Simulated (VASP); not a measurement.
Write the native input for VASP 6.6.1 that does the following.

| Property | Result |
| --- | --- |
| Task | electric field gradients |
| Functional | PBEsol |
| Potentials or basis | VASP PAW PBE potentials, release 64 (Rb_sv, Co, As, Ir) |
| Cutoff | 520 eV |
| k mesh | 12 × 12 × 12 |
| Occupations | fermi-dirac, width 0.15 eV |
| Spin | no spin polarisation |
| Dipole correction | no |
| Further INCAR settings | ALGO = Fast; EDIFF = 1e-08; NBANDS = 26 |

The structure of RbCoAs2Ir lies in POSCAR:

```
RbCoAs2Ir
1.0
   -1.9309638805      1.9309638805      7.0329918162
    1.9309638805     -1.9309638805      7.0329918162
    1.9309638805      1.9309638805     -7.0329918162
Rb Co As Ir
1 1 2 1
Direct
    0.0000000000      0.0000000000      0.0000000000
    0.2500000000      0.7500000000      0.5000000000
    0.3484993735      0.3484993735      0.0000000000
    0.6515006265      0.6515006265      0.0000000000
    0.7500000000      0.2500000000      0.5000000000
```

The input as run:

INCAR

```
SYSTEM = RbCoAs2Ir
PREC = Accurate
ENCUT = 520
EDIFF = 1E-8
ISMEAR = -1
SIGMA = 0.15
LREAL = .False.
LASPH = .True.
NELM = 80
ALGO = Fast
ISIF = 2
LWAVE = .False.
LCHARG = .False.
GGA = PS
LEFG = .True.
NBANDS = 26
```

KPOINTS

```
Automatic mesh
0
Gamma
  12 12 12
  0 0 0
```

Potentials or basis: VASP PAW PBE potentials, release 64 (Rb_sv, Co, As, Ir).

Command:

```sh
$ cat potpaw_PBE.64/Rb_sv/POTCAR potpaw_PBE.64/Co/POTCAR potpaw_PBE.64/As/POTCAR potpaw_PBE.64/Ir/POTCAR > POTCAR
$ mpirun -np 1 vasp_std > vasp.out
```

Results of the run:

The pressure is 0.4 GPa and the largest force is 0.076 eV/Å. The band gap on the k mesh is zero (an odd number of electrons rules out a gap without spin polarisation) and the largest electric field gradient by atom is Rb -33.5; Co -3.8; As -51.1; Ir +146.4 V/Å².

Caveat: without QUAD_EFG the Cq values of the log hold for a quadrupole moment of 1 mb, not for the nuclei; the PAW data sets were made with another functional, which shifts forces and pressure a little; spin-orbit coupling is left out, which moves the levels of the heavy elements; the run has no spin polarisation.

Wall time 55 min on 1 thread of Oxide Virtual Turin-like Processor, with other jobs on the host, peak memory 0.8 GiB.
